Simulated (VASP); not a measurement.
The system is Bi.

```
CELL_PARAMETERS angstrom
2.26750 1.30914 3.93800
-2.26750 1.30914 3.93800
0.00000 -2.61828 3.93800
ATOMIC_POSITIONS crystal
Bi 0.23400 0.23400 0.23400
Bi 0.76600 0.76600 0.76600
```

```yaml
Program: VASP 6.6.1
Task: relaxation of cell and atoms
Functional: PBE
Potentials_or_basis: VASP PAW PBE potentials, release 64 (Bi_d)
Cutoff: 600 eV
k_mesh: 12 × 12 × 12
Occupations: gaussian, width 0.1 eV
Spin: no spin polarisation
```

At the start: pressure 2.2 GPa; volume 35.07 Å³/atom.

Question: How do energy, volume and symmetry change on relaxing?

Answer: Over 20 steps the energy falls by 11.4 meV/atom and the volume is 36.82 Å³/atom (+5.0 %); space group R-3m (No. 166, to 0.1 Å) before and after.

The path:
```tsv
step	energy change (eV)	largest force (eV/Å)	pressure (GPa)	volume (Å³)
1	0.0000	0.2315	2.20	70.14
2	-0.0140	0.1521	-1.14	75.15
3	-0.0218	0.0159	0.00	73.20
4	-0.0218	0.0107	0.03	73.14
5	-0.0221	0.0146	0.05	73.18
6	-0.0224	0.0218	0.06	73.24
7	-0.0224	0.0359	0.07	73.37
8	-0.0225	0.0297	0.05	73.31
9	-0.0227	0.0242	-0.03	73.55
10	-0.0227	0.0226	-0.06	73.64
11	-0.0228	0.0071	0.05	73.57
12	-0.0228	0.0026	0.03	73.59
13	-0.0228	0.0043	0.01	73.67
14	-0.0228	0.0001	-0.01	73.63
15	-0.0228	0.0003	0.01	73.62
16	-0.0228	0.0015	0.01	73.62
17	-0.0228	0.0013	0.02	73.62
18	-0.0228	0.0040	-0.02	73.67
19	-0.0228	0.0003	-0.01	73.64
20	-0.0228	0.0016	0.00	73.64
```

Final structure:
```
Bi
1.0
     2.29115    1.32280    4.04948
    -2.29115    1.32280    4.04948
     0.00000   -2.64559    4.04948
Bi
2
Direct
  0.23381 0.23381 0.23381
  0.76619 0.76619 0.76619
```

The PBE cell relaxation behind this (2 atoms in its input) took 65 min of wall time on one MPI rank of Intel Xeon Platinum 8488C (Sapphire Rapids). Launch command: `mpirun -np 1 vasp_std > vasp.out`. The host was shared with other jobs.
